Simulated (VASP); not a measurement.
Input of a VASP 6.6.1 run:

INCAR

```
SYSTEM = MnS
PREC = Accurate
ENCUT = 520
EDIFF = 1E-6
ISMEAR = -1
SIGMA = 0.05
LREAL = .FALSE.
LASPH = .TRUE.
NELM = 60
ALGO = Normal
ISIF = 2
LWAVE = .FALSE.
LCHARG = .TRUE.
GGA = PE
LELF = .TRUE.
LVHAR = .TRUE.
NBANDS = 27
```

File KPOINTS:

```
regular mesh
0
G
  4 8 8
  0 0 0
```

Contents of POSCAR:

```
MnS
1.0
    0.0000000000      5.6000000000      5.6000000000
    2.8000000000      0.0000000000      2.8000000000
    2.8000000000      2.8000000000      0.0000000000
Mn S
2 2
Direct
    0.0000000000      0.0000000000      0.0000000000
    0.5000000000      0.0000000000      0.0000000000
    0.1250000000      0.2500000000      0.2500000000
    0.6250000000      0.2500000000      0.2500000000
```

Potentials or basis: VASP PAW PBE potentials, release 64 (Mn_pv, S).

The run is started by

```sh
$ cat potpaw_PBE.64/Mn_pv/POTCAR potpaw_PBE.64/S/POTCAR > POTCAR
$ mpirun -np 1 vasp_std > vasp.out
```

(1) What does it give for the band gap on the k mesh?

(2) What does it give for the pressure?

## Answers

(1) zero (bands 19 and 20 overlap by 0.85 eV).

(2) -20.7 GPa.

Caveat: the cell stands under tension; the run has no spin polarisation; semilocal functionals often make such compounds metallic where correlation or magnetic order opens a gap, which also shifts bond lengths.

The PBE single point behind this (4 atoms in its input) took 51 s of wall time on one MPI rank of AMD EPYC 9R45 (Zen 5). The host was shared with other jobs, which can slow a run.
